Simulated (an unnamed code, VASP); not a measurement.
HfH3 in VASP and in the unnamed code

```
Hf H
1.0
     2.36092    4.08923    0.00000
    -2.36092    4.08923    0.00000
     0.00000   -2.72615    4.18250
Hf H
2 6
Direct
  0.00000 0.00000 0.00000
  0.50000 0.50000 0.50000
  0.87800 0.62200 0.75000
  0.25000 0.87800 0.75000
  0.62200 0.25000 0.75000
  0.12200 0.37800 0.25000
  0.75000 0.12200 0.25000
  0.37800 0.75000 0.25000
```

Alike in both runs: task relaxation of cell and atoms; functional PBEsol; k mesh 5 × 5 × 5; occupations gaussian, width 0.0868 eV; no spin polarisation.

|  | VASP | unnamed code |
| --- | --- | --- |
| version | VASP 6.6.1 | unnamed code |
| potentials or method | VASP PAW PBE potentials, release 64 (Hf_pv, H), cutoff 600 eV | PAW plane waves |
| valence electrons in the cell | 26 | 58 |

|  | VASP | unnamed code | unnamed code less VASP |
| --- | --- | --- | --- |
| gap on the k mesh at the Fermi level, each at its own relaxed structure (eV) | none | none | - |
| relaxed volume (Å³/atom) | 8.29 | 8.33 | +0.037 |
| relaxed length of the cell vector where the two differ most in proportion (Å) | 5.592 | 5.605 | +0.0125 |

VASP's potentials were made for PBE, not for PBEsol. A gap of «none» marks a metal or a gap that the smearing closes. VASP's potentials hold 26 valence electrons a cell and the unnamed code's 58, so a difference there can come from the potentials and not from the codes. The unnamed code's warnings: structure snapped to symmetry.

Spin-orbit coupling is off throughout. Noted on VASP's run: the volume moved by over 15 %.

Time and hardware:

|  | VASP | unnamed code |
| --- | --- | --- |
| wall time | not given | 84 s |
| run on | 1 core | 1 thread |
| processor | AMD EPYC 7R13 | Arm Neoverse V1 |
| launch command | `mpirun -np 1 vasp_std > vasp.out` | `dft run input.yaml --threads 1 --pin off --max-ram 2560MiB --backend cpu --events-out ev --progress --plain --runs-dir out` |

Each run was timed once on a shared host, so it is rough. The unnamed code's time covers its whole relaxation, of 19 steps. The unnamed code was a development build.
